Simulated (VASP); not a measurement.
# NaLiICl in VASP: further runs

Runs on NaLiICl. Level: LDA. Tasks: single point, relaxation of the atoms.

Everything below comes from runs of VASP 6.6.1. Logs are shortened: lines on timing, memory, paths and dates and some standing lists are left out, and cuts for length are marked.

**1. The cell of the first run**

The typed cell holds 4 atoms: a = 4.092 Å, b = 4.092 Å, c = 6.215 Å, α = 90.00°, β = 90.00°, γ = 90.00°.

**2. Single point, LDA**

File INCAR:

```
SYSTEM = NaLiICl
PREC = Accurate
ENCUT = 750
EDIFF = 1E-6
ISMEAR = 0
SIGMA = 0.01
LREAL = .False.
LASPH = .True.
NELM = 120
ALGO = Normal
ISIF = 2
LWAVE = .False.
LCHARG = .True.
LELF = .True.
LVHAR = .True.
NBANDS = 20
GGA_COMPAT = .False.
```

File KPOINTS:

```
regular mesh
0
Gamma
  4 4 3
  0 0 0
```

File POSCAR:

```
NaLiICl
1.0
    4.0916360000      0.0000000000      0.0000000000
    0.0000000000      4.0916360000      0.0000000000
    0.0000000000      0.0000000000      6.2153440000
Na Li I Cl
1 1 1 1
Direct
    0.5052654993      0.5014156987      0.4998326494
    0.0038037913      0.0035787883     -0.0005715126
    0.5037827445      0.5034836236     -0.0000520757
    0.0045036674      0.0020447433      0.4996380213
```

Potentials or basis: VASP PAW LDA potentials, release 64 (Na_pv, Li_sv, I, Cl).

Run with:

```
$ cat potpaw_LDA.64/Na_pv/POTCAR potpaw_LDA.64/Li_sv/POTCAR potpaw_LDA.64/I/POTCAR potpaw_LDA.64/Cl/POTCAR > POTCAR
$ mpirun -np 1 vasp_std > vasp.out
```

OUTCAR:

```text
SYSTEM = NaLiICl
   PREC = Accurate
   ENCUT = 750
   EDIFF = 1E-6
   ISMEAR = 0
   LREAL = .False.
   LASPH = .True.
   NELM = 120
   ISIF = 2

 ion  position               nearest neighbor table
   1  0.505  0.501  0.500-   3 3.11   3 3.11
   2  0.004  0.004  0.999-   3 2.89   3 2.89   3 2.89   3 2.89
   3  0.504  0.503  1.000-   2 2.89   2 2.89   2 2.89   2 2.89   1 3.11   1 3.11
   4  0.005  0.002  0.500-

  LATTYP: Found a simple tetragonal cell.
 ALAT       =     4.0916360000
 C/A-ratio  =     1.5190363952

  Lattice vectors:

 A1 = (   4.0916360000,   0.0000000000,   0.0000000000)
 A2 = (   0.0000000000,   4.0916360000,   0.0000000000)
 A3 = (   0.0000000000,   0.0000000000,   6.2153440000)

Analysis of symmetry for initial positions (statically):
=====================================================================
 Subroutine PRICEL returns:
 Original cell was already a primitive cell.

 Routine SETGRP: Setting up the symmetry group for a
 simple tetragonal supercell.

 Subroutine GETGRP returns: Found  1 space group operations
 (whereof  1 operations were pure point group operations)
 out of a pool of 16 trial point group operations.

The static configuration has the point symmetry C_1 .

Analysis of symmetry for dynamics (positions and initial velocities):
=====================================================================
 Subroutine PRICEL returns:
 Original cell was already a primitive cell.

 Routine SETGRP: Setting up the symmetry group for a
 simple tetragonal supercell.

 Subroutine GETGRP returns: Found  1 space group operations
 (whereof  1 operations were pure point group operations)
 out of a pool of 16 trial point group operations.

The dynamic configuration has the point symmetry C_1 .

 Subroutine INISYM returns: Found  1 space group operations
 (whereof  1 operations are pure point group operations),
 and found     1 'primitive' translations

----------------------------------------------------------------------------------------

                                     Primitive cell

  volume of cell :     104.0541

  direct lattice vectors                    reciprocal lattice vectors
     4.091636000  0.000000000  0.000000000     0.244401017  0.000000000  0.000000000
     0.000000000  4.091636000  0.000000000     0.000000000  0.244401017  0.000000000
     0.000000000  0.000000000  6.215344000     0.000000000  0.000000000  0.160892140

  length of vectors
     4.091636000  4.091636000  6.215344000     0.244401017  0.244401017  0.160892140

[... 79 lines left out ...]
   LNONCOLLINEAR =      F non collinear calculations
   LSORBIT =      F    spin-orbit coupling
   LASPH  =      T    aspherical Exc in radial PAW
   ENCUT  =  750.0 eV  55.12 Ry    7.42 a.u.   9.14  9.14 13.88*2*pi/ulx,y,z
   NELM   =    120;   NELMIN=  2; NELMDL= -5     # of ELM steps
   EDIFF  = 0.1E-05   stopping-criterion for ELM
   LREAL  =      F    real-space projection
[... 7 lines left out ...]
   TEBEG  =    0.0;   TEEND  =   0.0 temperature during run
   PSTRESS=    0.0 pullay stress
   NELECT =      24.0000    total number of electrons
   NUPDOWN=      -1.0000    fix difference up-down
   EMIN   =  10.00;   EMAX   =-10.00  energy-range for DOS
   EFERMI =   0.00;   METHOD = LEGACY
   ISMEAR =     0;   SIGMA  =   0.01  broadening in eV -4-tet -1-fermi 0-gaus
   EFERMI_NEDOS =   21; number of points for ismear=-14 and -15
   IALGO  =     38    algorithm
   IMIX   =      4    mixing-type and parameters
     AMIX     =   0.40;   BMIX     =  1.00
     AMIX_MAG =   1.60;   BMIX_MAG =  1.00
  volume/ion in A,a.u.               =      26.01       175.55
  Fermi-wavevector in a.u.,A,eV,Ry     =   1.003981  1.897249 13.714373  1.007978
  Thomas-Fermi vector in A             =   2.136568
   LORBIT       =      0    0 simple, 1 ext, 2 COOP (PROOUT), +10 PAW based schemes
   GGA     = CA    functional components
   LHFCALC =     F    Hartree Fock is set to
   AEXX    =    0.0000 exact exchange contribution
   IVDW    =     0    specifies the selected vdW correction
   LEPSILON=     F    determine dielectric tensor
   LRPA    =     F    only Hartree local field effects (RPA)
 non-spin polarized calculation
 Gauss-broadening in eV      SIGMA  =   0.01
  energy-cutoff  :      750.00
  volume of cell :      104.05
 maximum number of plane-waves:      4872
 NGX is ok and might be reduce to    40
   NGX = 19   NGY = 19   NGZ = 27

 number of electron      23.9999997 magnetization

 Free energy of the ion-electron system (eV)
  ---------------------------------------------------
  ext. energy  EPLUGINS =         0.00000000
  ---------------------------------------------------
  free energy    TOTEN  =       -13.62998544 eV

  energy without entropy =      -13.62998544  energy(sigma->0) =      -13.62998544

 E-fermi :   0.7651     XC(G=0):  -8.3664

 val. band max:        0.6324344179   @ k =   0.0000   0.5000   0.3333
 cond. band min:       4.4863073611   @ k =   0.0000   0.0000   0.0000
 fundamental gap:      3.8538729433
 Fermi energy:         0.7651075894

 k-point     1 :       0.0000    0.0000    0.0000
  band No.  band energies     occupation
      1     -43.5405      2.00000
      2     -21.2574      2.00000
      3     -21.2124      2.00000
      4     -21.2124      2.00000
      5     -12.3268      2.00000
      6     -10.6950      2.00000
[... 541 lines left out ...]
     19       9.7007      0.00000
     20       9.7360      0.00000

 [... further k-points ...]

------------------------ aborting loop because EDIFF is reached ----------------------------------------

  FORCE on cell =-STRESS in cart. coord.  units (eV):
  Direction    XX          YY          ZZ          XY          YZ          ZX
  --------------------------------------------------------------------------------------
  -------------------------------------------------------------------------------------
  Total       -1.5256828     -1.5257396     -1.4751474     -0.0001348     -0.0000519     -0.0000007
  in kB      -23.4917663    -23.4926408    -22.7136464     -0.0020749     -0.0007999     -0.0000110
  external PRESSURE =     -23.2326845 kB  Pullay stress =       0.0000000 kB

 VOLUME and BASIS-vectors are now :
 -----------------------------------------------------------------------------
  energy-cutoff  :      750.00
  volume of cell :      104.05
      direct lattice vectors                 reciprocal lattice vectors
     4.091636000  0.000000000  0.000000000     0.244401017  0.000000000  0.000000000
     0.000000000  4.091636000  0.000000000     0.000000000  0.244401017  0.000000000
     0.000000000  0.000000000  6.215344000     0.000000000  0.000000000  0.160892140

 POSITION                                       TOTAL-FORCE (eV/Angst)
 -----------------------------------------------------------------------------------
      2.06736      2.05161      3.10663        -0.001821      0.001233      0.000179
      0.01556      0.01464      6.21179         0.000787     -0.001419     -0.000665
      2.06130      2.06007      6.21502         0.000704     -0.001266     -0.002766
      0.01843      0.00837      3.10542         0.000330      0.001453      0.003253
 -----------------------------------------------------------------------------------
    total drift:                                0.000255      0.000278     -0.000058

  FREE ENERGIE OF THE ION-ELECTRON SYSTEM (eV)
  ---------------------------------------------------
  free  energy   TOTEN  =       -13.6299854393 eV

  energy  without entropy=      -13.6299854393  energy(sigma->0) =      -13.62998544
```

OSZICAR:

```text
N       E                     dE             d eps       ncg     rms          rms(c)
DAV:   1     0.186719984382E+03    0.18672E+03   -0.12423E+04  1040   0.144E+03
DAV:   2     0.507535439265E+01   -0.18164E+03   -0.17248E+03  1216   0.292E+02
DAV:   3    -0.129551085314E+02   -0.18030E+02   -0.17911E+02  1272   0.896E+01
DAV:   4    -0.138951583529E+02   -0.94005E+00   -0.93638E+00  1856   0.183E+01
DAV:   5    -0.139064671996E+02   -0.11309E-01   -0.11299E-01  1268   0.189E+00    0.301E+00
DAV:   6    -0.136601735136E+02    0.24629E+00   -0.39019E-01  1296   0.326E+00    0.210E+00
DAV:   7    -0.136331006852E+02    0.27073E-01   -0.14729E-01  1380   0.182E+00    0.116E+00
DAV:   8    -0.136307440642E+02    0.23566E-02   -0.22581E-02  1388   0.788E-01    0.198E-01
DAV:   9    -0.136299622470E+02    0.78182E-03   -0.40726E-03  1372   0.344E-01    0.776E-02
DAV:  10    -0.136299842743E+02   -0.22027E-04   -0.42993E-04  1260   0.115E-01    0.188E-02
DAV:  11    -0.136299854522E+02   -0.11779E-05   -0.18418E-05  1436   0.270E-02    0.487E-03
DAV:  12    -0.136299854393E+02    0.12873E-07   -0.90818E-07   964   0.743E-03
   1 F= -.13629985E+02 E0= -.13629985E+02  d E =-.168387E-79
```

stdout:

```text
POSCAR found type information on POSCAR NaLiI Cl
 POSCAR found :  4 types and       4 ions
 scaLAPACK will be used
 LDA part: xc-table for (Slater(with rela. corr.)+CA(PZ))
 , standard interpolation
 POSCAR, INCAR and KPOINTS ok, starting setup
 FFT: planning ... GRIDC
 FFT: planning ... GRID_SOFT
 FFT: planning ... GRID
 WAVECAR not read
 entering main loop
```

Run time: 38 s. Hardware: 1 thread of Intel Xeon 6975P-C (Granite Rapids), shared host; peak memory 0.27 GiB.

What came out:

```
Free energy            : -13.6300 eV
Pressure               : -2.3 GPa
Largest force          : 0.004 eV/Å
Band gap on the k mesh : 3.85 eV (least direct gap 4.15 eV)
```

Forces in eV/Å, atoms in the order of the input:
```
Na  -0.002  0.001  0.000
Li   0.001 -0.001 -0.001
I    0.001 -0.001 -0.003
Cl   0.000  0.001  0.003
```

Levels at points of the mesh, in eV from the valence-band top:
| k point | band 10 | band 11 | band 12 | band 13 | band 14 | band 15 |
| --- | --- | --- | --- | --- | --- | --- |
| (0.00, 0.00, 0.00) | -0.31 | -0.30 | -0.30 | 3.85 | 5.24 | 6.16 |
| (0.50, 0.00, 0.00) | -1.15 | -0.95 | 0.00 | 5.71 | 6.30 | 6.90 |
| (0.00, 0.50, 0.00) | -1.15 | -0.95 | 0.00 | 5.71 | 6.30 | 6.90 |
| (0.50, 0.50, 0.00) | -1.43 | -1.28 | -0.76 | 4.56 | 5.78 | 6.07 |

Caveat: spin-orbit coupling is left out, which moves the levels of the heavy elements; an odd mesh through Γ misses points on the zone boundary, where band edges can lie.

**3. Relaxation of the atoms, LDA**

File INCAR:

```
SYSTEM = NaLiICl
PREC = Accurate
ENCUT = 650
EDIFF = 1E-7
ISMEAR = 0
SIGMA = 0.01
LREAL = .FALSE.
LASPH = .TRUE.
NELM = 120
ALGO = Normal
ISIF = 2
LWAVE = .FALSE.
LCHARG = .FALSE.
GGA = CA
IBRION = 2
NSW = 80
EDIFFG = -0.05
GGA_COMPAT = .FALSE.
NELMIN = 4
```

File KPOINTS:

```
regular mesh
0
G
  4 4 3
  0 0 0
```

File POSCAR:

```
NaLiICl
1.0
    4.0916360000      0.0000000000      0.0000000000
    0.0000000000      4.0916360000      0.0000000000
    0.0000000000      0.0000000000      6.2153440000
Na Li I Cl
1 1 1 1
Direct
    0.5000000000      0.5000000000      0.5000000000
    0.0000000000      0.0000000000      0.0000000000
    0.5000000000      0.5000000000      0.0000000000
    0.0000000000      0.0000000000      0.5000000000
```

Potentials or basis: VASP PAW LDA potentials, release 64 (Na_pv, Li_sv, I, Cl).

Run with:

```
$ cat potpaw_LDA.64/Na_pv/POTCAR potpaw_LDA.64/Li_sv/POTCAR potpaw_LDA.64/I/POTCAR potpaw_LDA.64/Cl/POTCAR > POTCAR
$ mpirun -np 1 vasp_std > vasp.out
```

Run time: 12 s. Hardware: 1 thread of Intel Xeon 6975P-C (Granite Rapids), shared host; peak memory 0.22 GiB.

Results (log left out):

```yaml
Free_energy: -13.6316 eV
Pressure_after_relaxing: -2.3 GPa
Band_gap_on_the_k_mesh: 3.86 eV (least direct gap 4.15 eV)
```

Final structure:
```
Na Li I Cl
1.0
     4.09164    0.00000    0.00000
     0.00000    4.09164    0.00000
     0.00000    0.00000    6.21534
Na Li I Cl
1 1 1 1
Direct
  0.50000 0.50000 0.50000
  0.00000 0.00000 0.00000
  0.50000 0.50000 0.00000
  0.00000 0.00000 0.50000
```

Levels at points of the mesh, in eV from the valence-band top:
```tsv
k point	band 8	band 9	band 10	band 11	band 12	band 13	band 14	band 15	band 16
(0.00, 0.00, 0.00)	-1.14	-1.14	-0.31	-0.30	-0.30	3.86	5.25	6.16	8.78
(0.50, 0.00, 0.00)	-2.08	-1.50	-1.15	-0.95	0.00	5.71	6.30	6.90	7.02
(0.50, 0.50, 0.00)	-2.59	-1.43	-1.43	-1.28	-0.75	4.57	5.78	6.07	6.07
```

Caveat: the relaxation stopped at its first step, so nothing moved; spin-orbit coupling is left out, which moves the levels of the heavy elements; an odd mesh through Γ misses points on the zone boundary, where band edges can lie.
